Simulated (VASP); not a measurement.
# WS2 (P6_3/mmc) in VASP: further runs, part 2 of 2

VASP 6.6.1. The steps go on from the part before.

## Step 3: Single point, PBE

INCAR reads:

```
ALGO = Normal
EDIFF = 1E-6
ENCUT = 500
GGA = PE
GGA_COMPAT = False
ISIF = 2
ISMEAR = 1
LASPH = True
LCHARG = False
LREAL = False
LWAVE = False
NBANDS = 35
NELM = 120
PREC = Accurate
SIGMA = 0.05
```

KPOINTS reads:

```
k-points
0
Gamma
  8 8 2
```

POSCAR reads:

```
WS2
1.0
    3.1800000000      0.0000000000      0.0000000000
   -1.5900000000      2.7539610000      0.0000000000
    0.0000000000      0.0000000000     12.5000000000
W S
2 4
Direct
    0.3333333333      0.6666666667      0.2500000000
    0.6666666667      0.3333333333      0.7500000000
    0.3333333333      0.6666666667      0.6250000000
    0.6666666667      0.3333333333      0.1250000000
    0.3333333333      0.6666666667      0.8750000000
    0.6666666667      0.3333333333      0.3750000000
```

Potentials or basis: VASP PAW PBE potentials, release 64 (W_sv, S).

Run with:

```
> cat potpaw_PBE.64/W_sv/POTCAR potpaw_PBE.64/S/POTCAR > POTCAR
> mpirun -np 1 vasp_std > vasp.out
```

OUTCAR:

```text
EDIFF = 1E-6
   ENCUT = 500
   GGA = PE
   ISIF = 2
   ISMEAR = 1
   LASPH = True
   LREAL = False
   NELM = 120
   PREC = Accurate

 ion  position               nearest neighbor table
   1  0.333  0.667  0.250-   4 2.41   6 2.41   4 2.41   6 2.41   4 2.41   6 2.41
   2  0.667  0.333  0.750-   3 2.41   5 2.41   3 2.41   5 2.41   3 2.41   5 2.41
   3  0.333  0.667  0.625-   2 2.41   2 2.41   2 2.41
   4  0.667  0.333  0.125-   1 2.41   1 2.41   1 2.41
   5  0.333  0.667  0.875-   2 2.41   2 2.41   2 2.41
   6  0.667  0.333  0.375-   1 2.41   1 2.41   1 2.41

  LATTYP: Found a hexagonal cell.
 ALAT       =     3.1800000000
 C/A-ratio  =     3.9308176101

  Lattice vectors:

 A1 = (   3.1800000000,   0.0000000000,   0.0000000000)
 A2 = (  -1.5900000000,   2.7539610000,   0.0000000000)
 A3 = (   0.0000000000,   0.0000000000,  12.5000000000)

Analysis of symmetry for initial positions (statically):
=====================================================================
 Subroutine PRICEL returns:
 Original cell was already a primitive cell.

 Routine SETGRP: Setting up the symmetry group for a
 hexagonal supercell.

 Subroutine GETGRP returns: Found 24 space group operations
 (whereof 12 operations were pure point group operations)
 out of a pool of 24 trial point group operations.

The static configuration has the point symmetry D_3d.
 The point group associated with its full space group is D_6h.

Analysis of symmetry for dynamics (positions and initial velocities):
=====================================================================
 Subroutine PRICEL returns:
 Original cell was already a primitive cell.

 Routine SETGRP: Setting up the symmetry group for a
 hexagonal supercell.

 Subroutine GETGRP returns: Found 24 space group operations
 (whereof 12 operations were pure point group operations)
 out of a pool of 24 trial point group operations.

The dynamic configuration has the point symmetry D_3d.
 The point group associated with its full space group is D_6h.

 Subroutine INISYM returns: Found 24 space group operations
 (whereof 12 operations are pure point group operations),
 and found     1 'primitive' translations

----------------------------------------------------------------------------------------

                                     Primitive cell

  volume of cell :     109.4699

  direct lattice vectors                    reciprocal lattice vectors
     3.180000000  0.000000000  0.000000000     0.314465409  0.181556674  0.000000000
    -1.590000000  2.753961000  0.000000000     0.000000000  0.363113348  0.000000000
     0.000000000  0.000000000 12.500000000     0.000000000  0.000000000  0.080000000

  length of vectors
     3.180000000  3.180000187 12.500000000     0.363113370  0.363113348  0.080000000

  position of ions in fractional coordinates (direct lattice)
     0.333333333  0.666666667  0.250000000
     0.666666667  0.333333333  0.750000000
     0.333333333  0.666666667  0.625000000
     0.666666667  0.333333333  0.125000000
     0.333333333  0.666666667  0.875000000
     0.666666667  0.333333333  0.375000000

  ion indices of the primitive-cell ions
   primitive index   ion index
[... 32 lines left out ...]

 Following reciprocal coordinates:
            Coordinates               Weight
  0.000000  0.000000  0.000000      1.000000
  0.125000  0.000000  0.000000      6.000000
  0.250000  0.000000  0.000000      6.000000
  0.375000  0.000000  0.000000      6.000000
  0.500000  0.000000  0.000000      3.000000
  0.125000  0.125000  0.000000      6.000000
[... 12 lines left out ...]
  0.250000  0.250000  0.500000      6.000000
  0.375000  0.250000  0.500000      6.000000
   k-points           NKPTS =     20   k-points in BZ     NKDIM =     20   number of bands    NBANDS=     35
   number of dos      NEDOS =    301   number of ions     NIONS =      6
   total plane-waves  NPLWV =  55296
   dimension x,y,z NGX =    24 NGY =   24 NGZ =   96
   dimension x,y,z NGXF=    48 NGYF=   48 NGZF=  192
   ions per type =               2   4
   NGX,Y,Z   is equivalent  to a cutoff of  12.55, 12.55, 12.77 a.u.
   NGXF,Y,Z  is equivalent  to a cutoff of  25.09, 25.09, 25.54 a.u.
 SYSTEM =  unknown system
   PREC   = accura    normal or accurate (medium, high low for compatibility)
   ISTART =      0    job   : 0-new  1-cont  2-samecut
   ICHARG =      2    charge: 1-file 2-atom 10-const
   ISPIN  =      1    spin polarized calculation?
   LNONCOLLINEAR =      F non collinear calculations
   LSORBIT =      F    spin-orbit coupling
   LASPH  =      T    aspherical Exc in radial PAW
   ENCUT  =  500.0 eV  36.75 Ry    6.06 a.u.   5.80  5.80 22.79*2*pi/ulx,y,z
   NELM   =    120;   NELMIN=  2; NELMDL= -5     # of ELM steps
   EDIFF  = 0.1E-05   stopping-criterion for ELM
   LREAL  =      F    real-space projection
   EDIFFG = 0.1E-04   stopping-criterion for IOM
   NSW    =      0    number of steps for IOM
   IBRION =     -1    ionic relax: 0-MD 1-quasi-New 2-CG
   NFREE  =      0    steps in history (QN), initial steepest desc. (CG)
   ISIF   =      2    stress and relaxation
   ISYM   =      2    0-nonsym 1-usesym 2-fastsym
   POTIM  = 0.5000    time-step for ionic-motion
   TEBEG  =    0.0;   TEEND  =   0.0 temperature during run
   PSTRESS=    0.0 pullay stress
   NELECT =      52.0000    total number of electrons
   NUPDOWN=      -1.0000    fix difference up-down
   EMIN   =  10.00;   EMAX   =-10.00  energy-range for DOS
   EFERMI =   0.00;   METHOD = LEGACY
   ISMEAR =     1;   SIGMA  =   0.05  broadening in eV -4-tet -1-fermi 0-gaus
   EFERMI_NEDOS =   21; number of points for ismear=-14 and -15
   IALGO  =     38    algorithm
   IMIX   =      4    mixing-type and parameters
     AMIX     =   0.40;   BMIX     =  1.00
     AMIX_MAG =   1.60;   BMIX_MAG =  1.00
  volume/ion in A,a.u.               =      18.24       123.12
  Fermi-wavevector in a.u.,A,eV,Ry     =   1.277353  2.413847 22.199687  1.631631
  Thomas-Fermi vector in A             =   2.409957
   LORBIT       =      0    0 simple, 1 ext, 2 COOP (PROOUT), +10 PAW based schemes
   GGA     = PE    functional components
   LHFCALC =     F    Hartree Fock is set to
   AEXX    =    0.0000 exact exchange contribution
   IVDW    =     0    specifies the selected vdW correction
   LEPSILON=     F    determine dielectric tensor
   LRPA    =     F    only Hartree local field effects (RPA)
 non-spin polarized calculation
 Methfessel and Paxton  Order N= 1 SIGMA  =   0.05
  energy-cutoff  :      500.00
  volume of cell :      109.47
 maximum number of plane-waves:      2798
 NGX is ok and might be reduce to    24

 number of electron      52.0000006 magnetization

 Free energy of the ion-electron system (eV)
  ---------------------------------------------------
  ext. energy  EPLUGINS =         0.00000000
  ---------------------------------------------------
  free energy    TOTEN  =       -47.28008333 eV

  energy without entropy =      -47.28010598  energy(sigma->0) =      -47.28009088

 E-fermi :   7.1625     XC(G=0): -10.7732

 val. band max:        7.1203701530   @ k =   0.0000   0.0000   0.0000
 cond. band min:       8.3244129399   @ k =   0.2500   0.1250   0.0000
 fundamental gap:      1.2040427869
 Fermi energy:         7.1624642644

 k-point     1 :       0.0000    0.0000    0.0000
  band No.  band energies     occupation
      1     -67.5160      2.00000
      2     -67.5160      2.00000
      3     -31.7551      2.00000
      4     -31.7551      2.00000
      5     -31.6062      2.00000
      6     -31.6062      2.00000
[... 749 lines left out ...]
     34      11.7680      0.00000
     35      13.0744      0.00000

------------------------ aborting loop because EDIFF is reached ----------------------------------------

  FORCE on cell =-STRESS in cart. coord.  units (eV):
  Direction    XX          YY          ZZ          XY          YZ          ZX
  --------------------------------------------------------------------------------------
  -------------------------------------------------------------------------------------
  Total        1.1066731      1.1066733      2.3720985     -0.0000000      0.0000000      0.0000000
  in kB       16.1970161     16.1970186     34.7174953     -0.0000000      0.0000000      0.0000000
  external PRESSURE =      22.3705100 kB  Pullay stress =       0.0000000 kB

 VOLUME and BASIS-vectors are now :
 -----------------------------------------------------------------------------
  energy-cutoff  :      500.00
  volume of cell :      109.47
      direct lattice vectors                 reciprocal lattice vectors
     3.180000000  0.000000000  0.000000000     0.314465409  0.181556674  0.000000000
    -1.590000000  2.753961000  0.000000000     0.000000000  0.363113348  0.000000000
     0.000000000  0.000000000 12.500000000     0.000000000  0.000000000  0.080000000

 POSITION                                       TOTAL-FORCE (eV/Angst)
 -----------------------------------------------------------------------------------
     -0.00000      1.83597      3.12500         0.000000      0.000000     -0.000000
      1.59000      0.91799      9.37500        -0.000000     -0.000000     -0.000000
     -0.00000      1.83597      7.81250        -0.000000     -0.000000     -0.132328
      1.59000      0.91799      1.56250         0.000000      0.000000     -0.132328
     -0.00000      1.83597     10.93750        -0.000000     -0.000000      0.132328
      1.59000      0.91799      4.68750         0.000000      0.000000      0.132328
 -----------------------------------------------------------------------------------
    total drift:                               -0.000000      0.000000     -0.000000

  FREE ENERGIE OF THE ION-ELECTRON SYSTEM (eV)
  ---------------------------------------------------
  free  energy   TOTEN  =       -47.2800833271 eV

  energy  without entropy=      -47.2801059752  energy(sigma->0) =      -47.28009088
```

OSZICAR:

```text
N       E                     dE             d eps       ncg     rms          rms(c)
DAV:   1     0.499383968794E+03    0.49938E+03   -0.27642E+04  1536   0.144E+03
DAV:   2    -0.186382171069E+02   -0.51802E+03   -0.50122E+03  1659   0.403E+02
DAV:   3    -0.493103278803E+02   -0.30672E+02   -0.30190E+02  1736   0.946E+01
DAV:   4    -0.500181735068E+02   -0.70785E+00   -0.70571E+00  1676   0.150E+01
DAV:   5    -0.500332458189E+02   -0.15072E-01   -0.15061E-01  1711   0.230E+00    0.375E+01
DAV:   6    -0.476405885576E+02    0.23927E+01   -0.85582E+00  1590   0.195E+01    0.161E+01
DAV:   7    -0.474146156414E+02    0.22597E+00   -0.25589E+00  1517   0.835E+00    0.670E+00
DAV:   8    -0.472801436934E+02    0.13447E+00   -0.37832E-01  1567   0.424E+00    0.207E+00
DAV:   9    -0.472826121059E+02   -0.24684E-02   -0.48303E-02  1679   0.113E+00    0.112E+00
DAV:  10    -0.472805709527E+02    0.20412E-02   -0.24551E-02  1653   0.998E-01    0.375E-01
DAV:  11    -0.472800701098E+02    0.50084E-03   -0.43215E-03  1546   0.397E-01    0.180E-01
DAV:  12    -0.472800524001E+02    0.17710E-04   -0.17833E-04  1636   0.767E-02    0.698E-02
DAV:  13    -0.472800811241E+02   -0.28724E-04   -0.30956E-05  1543   0.312E-02    0.534E-02
DAV:  14    -0.472800838503E+02   -0.27261E-05   -0.22139E-05  1609   0.273E-02    0.307E-02
DAV:  15    -0.472800833271E+02    0.52319E-06   -0.36469E-06  1462   0.128E-02
   1 F= -.47280083E+02 E0= -.47280091E+02  d E =0.226481E-04
```

Wall time 55 s (1 thread of Intel Xeon (Emerald Rapids), shared host); peak memory 0.24 GiB.

Results:

```
Free energy            : -47.2801 eV
Pressure               : 2.2 GPa
Largest force          : 0.132 eV/Å
Band gap on the k mesh : 1.20 eV (least direct gap 2.19 eV)
```

Forces on the atoms (eV/Å):
```
W    0.000  0.000  0.000
W    0.000  0.000  0.000
S    0.000  0.000 -0.132
S    0.000  0.000 -0.132
S    0.000  0.000  0.132
S    0.000  0.000  0.132
```

Stress tensor (GPa, compression positive):
```
1.62 0.00 0.00
0.00 1.62 0.00
0.00 0.00 3.47
```

Caveat: spin-orbit coupling is left out, which moves the levels of the heavy elements; this functional lacks dispersion, which binds layers or chains, so the pressure and a relaxed spacing across them are unreliable. A k mesh can miss the band edges.
